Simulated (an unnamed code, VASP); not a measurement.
## Two plane-wave programs on Pd

```
CELL_PARAMETERS angstrom
-2.86321 3.26155 1.29866
3.26155 -2.86321 1.29866
1.85612 1.85612 -0.56911
ATOMIC_POSITIONS crystal
Pd 0.00808 0.99192 0.00000
Pd 0.74192 0.25808 0.50000
```

Alike in both runs: task single point; functional PBE; k mesh 14 × 14 × 13; occupations fermi-dirac, width 0.1 eV; no spin polarisation.

|  | VASP | unnamed code |
| --- | --- | --- |
| version | VASP 6.6.1 | unnamed code |
| potentials or method | VASP PAW PBE potentials, release 64 (Pd) | plane waves (420 eV) with PAW, scalar-relativistic |
| plane-wave cutoff (eV) | 500 | 420 |
| valence electrons in the cell | 20 | 36 |

The unnamed code gave:

* pressure (GPa): 6.9
* traceless stress, the component that is largest in VASP (GPa): -0.33

What did VASP give for the same quantities?

Pressure (GPa): 6.6; traceless stress, the component that is largest in VASP (GPa): -0.33.

VASP's potentials hold 20 valence electrons a cell and the unnamed code's 36, so a difference there can come from the potentials and not from the codes.

Cost of the runs:

|  | VASP | unnamed code |
| --- | --- | --- |
| wall time | not given | 33 s |
| run on | 1 core | 1 thread |
| processor | virtual AMD Turin | Intel Xeon Platinum 8259CL (Skylake/Cascade Lake) |
| launch command | `mpirun -np 1 vasp_std > vasp.out` | `dft run input.yaml --threads 1 --pin off --max-ram 3584MiB --backend cpu --events-out ev --progress --plain --runs-dir out` |

Each run was timed once on a host shared with other jobs, which can slow it. A run may also have computed things that aren't shown. The unnamed code was a development build.
